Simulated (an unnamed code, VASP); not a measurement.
# One calculation of CsH, two programs

File POSCAR:

```
CsH
1.0
    0.0000000000      3.1440361494      3.1440361494
    3.1440361494      0.0000000000      3.1440361494
    3.1440361494      3.1440361494      0.0000000000
Cs H
1 1
Direct
    0.0000000000      0.0000000000      0.0000000000
    0.5000000000      0.5000000000      0.5000000000
```

The input INCAR.step1:

```
ALGO = Normal
EDIFF = 1E-4
ENCUT = 520
GGA = PE
ISMEAR = -1
LASPH = True
LCHARG = False
LREAL = False
LWAVE = True
NBANDS = 12
NELM = 60
PREC = Accurate
SIGMA = 0.03
```

File INCAR.step2:

```
ALGO = Normal
BPARAM = 11.95
CPARAM = 0.0093
EDIFF = 1E-6
ENCUT = 520
ISIF = 2
ISMEAR = -1
ISTART = 1
IVDW_NL = 2
LASPH = True
LCHARG = True
LELF = True
LMIXTAU = True
LREAL = False
LUSE_VDW = True
LVHAR = True
LWAVE = False
METAGGA = R2SCAN
NBANDS = 12
NELM = 60
PREC = Accurate
SIGMA = 0.03
```

Contents of KPOINTS:

```
k-points
0
Gamma
  8 8 8
```

Input for the unnamed code:

```yaml
crystal:
  lattice:
    - [0.0, 3.1440361494, 3.1440361494]
    - [3.1440361494, 0.0, 3.1440361494]
    - [3.1440361494, 3.1440361494, 0.0]
  atoms:
    - { symbol: Cs, position: [0.0, 0.0, 0.0] }
    - { symbol: H, position: [0.5, 0.5, 0.5] }
kpoints:
  mp_grid: { grid: [8, 8, 8] }
  band_path:
    path:
      - [0.0, 0.0, 0.0]
      - [0.5, 0.0, 0.5]
      - [0.625, 0.25, 0.625]
      - [0.375, 0.375, 0.75]
      - [0.5, 0.5, 0.5]
      - [0.5, 0.25, 0.75]
    npoints: 1
hamiltonian:
  xc: r2scan
  dispersion: rvv10
scf:
  occupations: { method: fermi_dirac, width: 0.03 }
  n_extra_bands: 4
output:
  forces: true
  stress: true
  eigenvalues: true
```

Alike in both runs: task single point; functional r2SCAN; dispersion rVV10; k mesh 8 × 8 × 8; occupations fermi-dirac, width 0.03 eV; no spin polarisation.

```csv
,VASP,unnamed code
version,VASP 6.6.1,unnamed code
potentials or method,"VASP PAW PBE potentials, release 64 (Cs_sv, H)","plane waves, PAW"
plane-wave cutoff (eV),520,500
valence electrons in the cell,10,10
```

```csv
,VASP,unnamed code,unnamed code less VASP
gap on the k mesh at the Fermi level (eV),2.53,2.55,+0.018
pressure (GPa),0.1,0.0,-0.07
```

VASP's potentials were made for PBE, not for r2SCAN.

Neither program's run includes spin-orbit coupling.

Run times:

|  | unnamed code | VASP |
| --- | --- | --- |
| wall time | 14 s | not given |
| run on | 2 threads | 1 core |
| processor | AMD EPYC (Zen 3) | AMD EPYC 7R13 (Zen 3) |
| launch command | `dft run input.yaml --threads 2 --pin off --max-ram 2211MiB --backend cpu --events-out ev --progress --plain --runs-dir out` | `mpirun -np 1 vasp_std > vasp.out` |

Each time is that of a single run on a shared host, so it is rough. A run may also have computed things that aren't shown. The unnamed code was a development build.
